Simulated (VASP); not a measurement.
# Be3PdCl3 (Pm-3m) in VASP: notebook

The runs below take Be3PdCl3 through single point, relaxation of cell and atoms, with PBE.

Everything below comes from runs of VASP 6.6.1. Logs are shortened: lines on timing, memory, paths and dates and some standing lists are left out, and cuts for length are marked.

### 1 The cell of the first run

Symmetry: Pm-3m, No. 221, cubic system. The conventional cell has a = 4.947 Å, b = 4.947 Å, c = 4.947 Å, α = 90.00°, β = 90.00°, γ = 90.00°. Be (site symmetry 4/mmm) has 2 Pd at 2.47 Å and 4 Cl at 2.47 Å within 3.3 Å. Within 3.3 Å of Pd (site symmetry m-3m) lie 6 Be at 2.47 Å. Within 3.3 Å of Cl (site symmetry 4/mmm) lie 4 Be at 2.47 Å.

### 2 Single point, PBE, collinear spin

Input file INCAR:

```
PREC     = Accurate       # precision mode
ENCUT    = 600            # plane-wave cutoff, eV
EDIFF    = 1E-6           # SCF threshold, eV
ISMEAR   = 0              # smearing method
SIGMA    = 0.1            # smearing width, eV
LREAL    = F              # projectors in reciprocal space
LASPH    = T              # aspherical terms in the spheres
NELM     = 200            # most SCF steps
ALGO     = Normal         # electronic algorithm
ISIF     = 2              # what is computed and relaxed
LWAVE    = F              # write WAVECAR
LCHARG   = T              # write CHGCAR
ISPIN    = 2              # spin polarisation
MAGMOM   = 0 0 0 1 0 0 0  # initial moments
LORBIT   = 11             # projections on sites
LMAXMIX  = 4              # l up to which the mixer works
GGA      = PE             # functional
LELF     = T              # ELF
LVHAR    = T            
NBANDS   = 32             # bands
GGA_COMPAT= F
```

Input file KPOINTS:

```
regular mesh
0
Gamma
  4 4 4
```

Input file POSCAR:

```
Be3PdCl3
1.0
    4.9469794673      0.0000000000      0.0000000000
    0.0000000000      4.9469794673      0.0000000000
    0.0000000000      0.0000000000      4.9469794673
Be Pd Cl
3 1 3
Direct
    0.5000000000      0.0000000000      0.0000000000
    0.0000000000      0.5000000000      0.0000000000
    0.0000000000      0.0000000000      0.5000000000
    0.0000000000      0.0000000000      0.0000000000
    0.0000000000      0.5000000000      0.5000000000
    0.5000000000      0.0000000000      0.5000000000
    0.5000000000      0.5000000000      0.0000000000
```

Potentials or basis: VASP PAW PBE potentials, release 64 (Be, Pd, Cl).

Launch:

```sh
$ cat potpaw_PBE.64/Be/POTCAR potpaw_PBE.64/Pd/POTCAR potpaw_PBE.64/Cl/POTCAR > POTCAR
$ mpirun -np 1 vasp_std > vasp.out
```

OUTCAR:

```text
PREC = Accurate
   ENCUT = 600
   EDIFF = 1E-6
   ISMEAR = 0
   LREAL = F
   LASPH = T
   NELM = 200
   ISIF = 2
   ISPIN = 2
   LORBIT = 11
   GGA = PE

 ion  position               nearest neighbor table
   1  0.500  0.000  0.000-   4 2.47   6 2.47   7 2.47   6 2.47   7 2.47   4 2.47
   2  0.000  0.500  0.000-   4 2.47   5 2.47   7 2.47   5 2.47   4 2.47   7 2.47
   3  0.000  0.000  0.500-   4 2.47   5 2.47   6 2.47   4 2.47   5 2.47   6 2.47
   4  0.000  0.000  0.000-   1 2.47   2 2.47   3 2.47   3 2.47   2 2.47   1 2.47
   5  0.000  0.500  0.500-   2 2.47   3 2.47   2 2.47   3 2.47
   6  0.500  0.000  0.500-   1 2.47   3 2.47   1 2.47   3 2.47
   7  0.500  0.500  0.000-   1 2.47   2 2.47   1 2.47   2 2.47

  LATTYP: Found a simple cubic cell.
 ALAT       =     4.9469794673

  Lattice vectors:

 A1 = (   4.9469794673,   0.0000000000,   0.0000000000)
 A2 = (   0.0000000000,   4.9469794673,   0.0000000000)
 A3 = (   0.0000000000,   0.0000000000,   4.9469794673)

Analysis of symmetry for initial positions (statically):
=====================================================================
 Subroutine PRICEL returns:
 Original cell was already a primitive cell.

 Routine SETGRP: Setting up the symmetry group for a
 simple cubic supercell.

 Subroutine GETGRP returns: Found 48 space group operations
 (whereof 48 operations were pure point group operations)
 out of a pool of 48 trial point group operations.

The static configuration has the point symmetry O_h .

Analysis of symmetry for dynamics (positions and initial velocities):
=====================================================================
 Subroutine PRICEL returns:
 Original cell was already a primitive cell.

 Routine SETGRP: Setting up the symmetry group for a
 simple cubic supercell.

 Subroutine GETGRP returns: Found 48 space group operations
 (whereof 48 operations were pure point group operations)
 out of a pool of 48 trial point group operations.

The dynamic configuration has the point symmetry O_h .

Analysis of structural, dynamic, and magnetic symmetry:
=====================================================================
 Subroutine PRICEL returns:
 Original cell was already a primitive cell.

 Routine SETGRP: Setting up the symmetry group for a
 simple cubic supercell.

 Subroutine GETGRP returns: Found 48 space group operations
 (whereof 48 operations were pure point group operations)
 out of a pool of 48 trial point group operations.

The overall configuration has the point symmetry O_h .

 Subroutine INISYM returns: Found 48 space group operations
 (whereof 48 operations are pure point group operations),
 and found     1 'primitive' translations

----------------------------------------------------------------------------------------

                                     Primitive cell

  volume of cell :     121.0655

  direct lattice vectors                    reciprocal lattice vectors
     4.946979467  0.000000000  0.000000000     0.202143552  0.000000000  0.000000000
     0.000000000  4.946979467  0.000000000     0.000000000  0.202143552  0.000000000
     0.000000000  0.000000000  4.946979467     0.000000000  0.000000000  0.202143552

  length of vectors
     4.946979467  4.946979467  4.946979467     0.202143552  0.202143552  0.202143552

  position of ions in fractional coordinates (direct lattice)
     0.500000000  0.000000000  0.000000000
     0.000000000  0.500000000  0.000000000
     0.000000000  0.000000000  0.500000000
     0.000000000  0.000000000  0.000000000
     0.000000000  0.500000000  0.500000000
     0.500000000  0.000000000  0.500000000
     0.500000000  0.500000000  0.000000000

  ion indices of the primitive-cell ions
   primitive index   ion index
                 1           1
                 2           2
                 3           3
                 4           4
                 5           5
                 6           6
                 7           7

----------------------------------------------------------------------------------------

 KPOINTS: regular mesh

Automatic generation of k-mesh.
 Grid dimensions read from file:
 generate k-points for:    4    4    4

 Generating k-lattice:

  Cartesian coordinates                     Fractional coordinates (reciprocal lattice)
     0.050535888  0.000000000  0.000000000     0.250000000  0.000000000  0.000000000
     0.000000000  0.050535888  0.000000000     0.000000000  0.250000000  0.000000000
     0.000000000  0.000000000  0.050535888     0.000000000  0.000000000  0.250000000

  Length of vectors
     0.050535888  0.050535888  0.050535888

  Shift w.r.t. Gamma in fractional coordinates (k-lattice)
     0.000000000  0.000000000  0.000000000

 Subroutine IBZKPT returns following result:
 ===========================================

 Found     10 irreducible k-points:

 Following reciprocal coordinates:
            Coordinates               Weight
  0.000000  0.000000  0.000000      1.000000
  0.250000  0.000000  0.000000      6.000000
  0.500000  0.000000  0.000000      3.000000
  0.250000  0.250000  0.000000     12.000000
  0.500000  0.250000  0.000000     12.000000
  0.500000  0.500000  0.000000      3.000000
  0.250000  0.250000  0.250000      8.000000
  0.500000  0.250000  0.250000     12.000000
  0.500000  0.500000  0.250000      6.000000
  0.500000  0.500000  0.500000      1.000000
   k-points           NKPTS =     10   k-points in BZ     NKDIM =     10   number of bands    NBANDS=     32
   number of dos      NEDOS =    301   number of ions     NIONS =      7
   total plane-waves  NPLWV =  64000
   dimension x,y,z NGX =    40 NGY =   40 NGZ =   40
   dimension x,y,z NGXF=    80 NGYF=   80 NGZF=   80
   ions per type =               3   1   3
   NGX,Y,Z   is equivalent  to a cutoff of  13.44, 13.44, 13.44 a.u.
   NGXF,Y,Z  is equivalent  to a cutoff of  26.88, 26.88, 26.88 a.u.
 SYSTEM =  unknown system
   PREC   = accura    normal or accurate (medium, high low for compatibility)
   ISTART =      0    job   : 0-new  1-cont  2-samecut
   ICHARG =      2    charge: 1-file 2-atom 10-const
   ISPIN  =      2    spin polarized calculation?
   LNONCOLLINEAR =      F non collinear calculations
   LSORBIT =      F    spin-orbit coupling
   LASPH  =      T    aspherical Exc in radial PAW
   ENCUT  =  600.0 eV  44.10 Ry    6.64 a.u.   9.88  9.88  9.88*2*pi/ulx,y,z
   NELM   =    200;   NELMIN=  2; NELMDL= -5     # of ELM steps
   EDIFF  = 0.1E-05   stopping-criterion for ELM
   LREAL  =      F    real-space projection
   EDIFFG = 0.1E-04   stopping-criterion for IOM
   NSW    =      0    number of steps for IOM
   IBRION =     -1    ionic relax: 0-MD 1-quasi-New 2-CG
   NFREE  =      0    steps in history (QN), initial steepest desc. (CG)
   ISIF   =      2    stress and relaxation
   ISYM   =      2    0-nonsym 1-usesym 2-fastsym
   POTIM  = 0.5000    time-step for ionic-motion
   TEBEG  =    0.0;   TEEND  =   0.0 temperature during run
   PSTRESS=    0.0 pullay stress
   NELECT =      37.0000    total number of electrons
   NUPDOWN=      -1.0000    fix difference up-down
   EMIN   =  10.00;   EMAX   =-10.00  energy-range for DOS
   EFERMI =   0.00;   METHOD = LEGACY
   ISMEAR =     0;   SIGMA  =   0.10  broadening in eV -4-tet -1-fermi 0-gaus
   EFERMI_NEDOS =   21; number of points for ismear=-14 and -15
   IALGO  =     38    algorithm
   IMIX   =      4    mixing-type and parameters
     AMIX     =   0.40;   BMIX     =  1.00
     AMIX_MAG =   1.60;   BMIX_MAG =  1.00
  volume/ion in A,a.u.               =      17.30       116.71
  Fermi-wavevector in a.u.,A,eV,Ry     =   1.102729  2.083855 16.544825  1.216010
  Thomas-Fermi vector in A             =   2.239176
   LORBIT       =     11    0 simple, 1 ext, 2 COOP (PROOUT), +10 PAW based schemes
   GGA     = PE    functional components
   LHFCALC =     F    Hartree Fock is set to
   AEXX    =    0.0000 exact exchange contribution
   IVDW    =     0    specifies the selected vdW correction
   LEPSILON=     F    determine dielectric tensor
   LRPA    =     F    only Hartree local field effects (RPA)
 spin polarized calculation
 Gauss-broadening in eV      SIGMA  =   0.10
  energy-cutoff  :      600.00
  volume of cell :      121.07
 maximum number of plane-waves:      4076
 NGX is ok and might be reduce to    40
   NGX = 19   NGY = 19   NGZ = 19

 number of electron      36.9999993 magnetization       0.0023425

 Free energy of the ion-electron system (eV)
  ---------------------------------------------------
  ext. energy  EPLUGINS =         0.00000000
  ---------------------------------------------------
  free energy    TOTEN  =       -22.97437826 eV

  energy without entropy =      -22.95740051  energy(sigma->0) =      -22.96588939

 E-fermi :   4.8334     XC(G=0):  -9.5406

 val. band max:        4.8281960911   @ k =   0.2500   0.2500   0.0000
 cond. band min:       4.8558753810   @ k =   0.2500   0.0000   0.0000
 fundamental gap:      0.0276792899
 Fermi energy:         4.8333935914

 spin component 1

 k-point     1 :       0.0000    0.0000    0.0000
  band No.  band energies     occupation
      1     -12.2585      1.00000
      2     -11.3629      1.00000
      3     -11.3629      1.00000
      4      -1.7356      1.00000
      5      -1.7356      1.00000
      6      -1.7356      1.00000
[... 22 lines left out ...]
     29      11.9092      0.00000
     30      11.9092      0.00000
[... 265 lines left out ...]
 k-point    10 :       0.5000    0.5000    0.5000
  band No.  band energies     occupation
      1     -11.6592      1.00000
      2     -11.6592      1.00000
      3     -11.6592      1.00000
      4      -2.4388      1.00000
      5      -2.4388      1.00000
      6      -2.4388      1.00000
[... 22 lines left out ...]
     29      11.3184      0.00000
     30      13.2699      0.00000
 Fermi energy:         4.8333935914

 spin component 2

 k-point     1 :       0.0000    0.0000    0.0000
  band No.  band energies     occupation
      1     -12.2584      1.00000
      2     -11.3629      1.00000
      3     -11.3629      1.00000
      4      -1.7354      1.00000
      5      -1.7354      1.00000
      6      -1.7354      1.00000
[... 22 lines left out ...]
     29      11.9100      0.00000
     30      11.9102      0.00000
[... 265 lines left out ...]
 k-point    10 :       0.5000    0.5000    0.5000
  band No.  band energies     occupation
      1     -11.6591      1.00000
      2     -11.6591      1.00000
      3     -11.6591      1.00000
      4      -2.4384      1.00000
      5      -2.4384      1.00000
      6      -2.4384      1.00000
[... 22 lines left out ...]
     29      11.3196      0.00000
     30      13.2700      0.00000
 [bands above 30 left out]

------------------------ aborting loop because EDIFF is reached ----------------------------------------

  FORCE on cell =-STRESS in cart. coord.  units (eV):
  Direction    XX          YY          ZZ          XY          YZ          ZX
  --------------------------------------------------------------------------------------
  -------------------------------------------------------------------------------------
  Total       -4.7932986     -4.7932986     -4.7932986     -0.0000000     -0.0000000      0.0000000
  in kB      -63.4343858    -63.4343858    -63.4343858     -0.0000000     -0.0000000      0.0000000
  external PRESSURE =     -63.4343858 kB  Pullay stress =       0.0000000 kB

 VOLUME and BASIS-vectors are now :
 -----------------------------------------------------------------------------
  energy-cutoff  :      600.00
  volume of cell :      121.07
      direct lattice vectors                 reciprocal lattice vectors
     4.946979467  0.000000000  0.000000000     0.202143552  0.000000000  0.000000000
     0.000000000  4.946979467  0.000000000     0.000000000  0.202143552  0.000000000
     0.000000000  0.000000000  4.946979467     0.000000000  0.000000000  0.202143552

 POSITION                                       TOTAL-FORCE (eV/Angst)
 -----------------------------------------------------------------------------------
      2.47349      0.00000      0.00000         0.000000      0.000000      0.000000
      0.00000      2.47349      0.00000         0.000000      0.000000      0.000000
      0.00000      0.00000      2.47349         0.000000      0.000000      0.000000
      0.00000      0.00000      0.00000         0.000000      0.000000      0.000000
      0.00000      2.47349      2.47349         0.000000      0.000000      0.000000
      2.47349      0.00000      2.47349         0.000000      0.000000      0.000000
      2.47349      2.47349      0.00000         0.000000      0.000000      0.000000
 -----------------------------------------------------------------------------------
    total drift:                                0.000000      0.000000     -0.000000

  FREE ENERGIE OF THE ION-ELECTRON SYSTEM (eV)
  ---------------------------------------------------
  free  energy   TOTEN  =       -22.9743782644 eV

  energy  without entropy=      -22.9574005076  energy(sigma->0) =      -22.96588939

 total charge

# of ion       s       p       d       tot
------------------------------------------
    1        0.342   0.334   0.000   0.677
    2        0.342   0.334   0.000   0.677
    3        0.342   0.334   0.000   0.677
    4        0.666   0.237   8.618   9.520
    5        1.617   3.458   0.000   5.075
    6        1.617   3.458   0.000   5.075
    7        1.617   3.458   0.000   5.075
--------------------------------------------------
tot          6.543  11.615   8.618  26.775

 magnetization (x)

# of ion       s       p       d       tot
------------------------------------------
    1        0.000   0.000   0.000   0.000
    2        0.000   0.000   0.000   0.000
    3        0.000   0.000   0.000   0.000
    4        0.000   0.000  -0.000   0.000
    5        0.000  -0.000   0.000   0.000
    6        0.000  -0.000   0.000   0.000
    7        0.000  -0.000   0.000   0.000
--------------------------------------------------
tot          0.000   0.001  -0.000   0.001
```

It took 68 s on 1 thread of Intel Xeon 6975P-C (Granite Rapids), shared host; peak memory 0.32 GiB.

What came out:

```yaml
Free_energy: -22.9744 eV
Pressure: -6.3 GPa
Net_moment: 0.00 μB per cell
Valence_electrons_inside_the_program's_atomic_spheres: Be 0.68; Pd 9.52; Cl 5.08
```

Levels at points of the mesh, in eV from the Fermi level:
Spin up:
```csv
k point,band 16,band 17,band 18,band 19,band 20,band 21
"(0.00, 0.00, 0.00)",-2.82,-2.82,-2.82,1.49,1.49,1.85
"(0.50, 0.00, 0.00)",-2.38,-2.38,-1.52,-1.27,0.97,0.97
"(0.50, 0.50, 0.00)",-2.37,-2.37,-1.46,0.08,0.77,0.77
"(0.50, 0.50, 0.50)",-2.94,-2.94,-2.94,2.52,2.52,2.52
```
Spin down:
```csv
k point,band 16,band 17,band 18,band 19,band 20,band 21
"(0.00, 0.00, 0.00)",-2.82,-2.82,-2.82,1.49,1.49,1.85
"(0.50, 0.00, 0.00)",-2.38,-2.38,-1.52,-1.27,0.97,0.97
"(0.50, 0.50, 0.00)",-2.37,-2.37,-1.46,0.08,0.77,0.77
"(0.50, 0.50, 0.50)",-2.94,-2.94,-2.94,2.52,2.52,2.52
```

Caveat: the cell stands under tension.

### 3 Relaxation of cell and atoms, PBE

This run uses another cell than the first one, of 15.39 Å³/atom.

Input file INCAR:

```
PREC = Accurate
ENCUT = 600
EDIFF = 1E-7
ISMEAR = 0
SIGMA = 0.1
LREAL = False
LASPH = True
NELM = 120
ALGO = Normal
ISIF = 3
LWAVE = False
LCHARG = False
GGA = PE
IBRION = 2
NSW = 100
EDIFFG = -0.01
GGA_COMPAT = False
NELMIN = 4
```

Input file KPOINTS:

```
Automatic mesh
0
Gamma
  8 8 8
```

POSCAR: that of step 2 with these lines changed.

```diff
@@ -2,5 +2,5 @@
 1.0
-    4.9469794673      0.0000000000      0.0000000000
-    0.0000000000      4.9469794673      0.0000000000
-    0.0000000000      0.0000000000      4.9469794673
+    4.7584088811      0.0000000000      0.0000000000
+    0.0000000000      4.7584088811      0.0000000000
+    0.0000000000      0.0000000000      4.7584088811
 Be Pd Cl
```

Potentials or basis: VASP PAW PBE potentials, release 64 (Be, Pd, Cl).

Launch:

```sh
$ cat potpaw_PBE.64/Be/POTCAR potpaw_PBE.64/Pd/POTCAR potpaw_PBE.64/Cl/POTCAR > POTCAR
$ mpirun -np 1 vasp_std > vasp.out
```

Wall time 85 s (1 thread of Intel Xeon 6975P-C (Granite Rapids), shared host); peak memory 0.31 GiB.

Results (log left out):

- Free energy: -23.3062 eV
- Relaxed volume: 15.36 Å³/atom
- Relaxed cell: a = 4.755 Å, b = 4.755 Å, c = 4.755 Å, α = 90.00°, β = 90.00°, γ = 90.00°
- Space group after relaxing (to 0.1 Å): Pm-3m (No. 221)
- Energy gained by relaxing: 0.0 meV/atom
- Ionic steps: 2
- Pressure after relaxing: 0.0 GPa
- Band gap on the k mesh: zero (an odd number of electrons rules out a gap without spin polarisation)

Final structure:
```
Be Pd Cl
1.0
     4.75544    0.00000    0.00000
     0.00000    4.75544    0.00000
     0.00000    0.00000    4.75544
Be Pd Cl
3 1 3
Direct
  0.50000 0.00000 0.00000
  0.00000 0.50000 0.00000
  0.00000 0.00000 0.50000
  0.00000 0.00000 0.00000
  0.00000 0.50000 0.50000
  0.50000 0.00000 0.50000
  0.50000 0.50000 0.00000
```

Levels at points of the mesh, in eV from the Fermi level:
```
           k point  band 14  band 15  band 16  band 17  band 18  band 19  band 20  band 21  band 22
(0.00, 0.00, 0.00)    -3.64    -3.64    -3.19    -3.19    -3.19     1.80     1.80     2.01     2.01
(0.50, 0.00, 0.00)    -3.16    -3.08    -2.59    -2.59    -1.42    -1.18     0.91     0.91     2.94
(0.50, 0.50, 0.00)    -3.33    -3.15    -2.58    -2.58    -1.49    -0.19     1.12     1.12     2.75
(0.50, 0.50, 0.50)    -3.29    -3.29    -3.29    -3.22    -3.22     2.94     2.94     2.94     3.13
```

Caveat: an odd number of electrons without spin polarisation forces a metal; a magnetic or distorted state may lie lower.
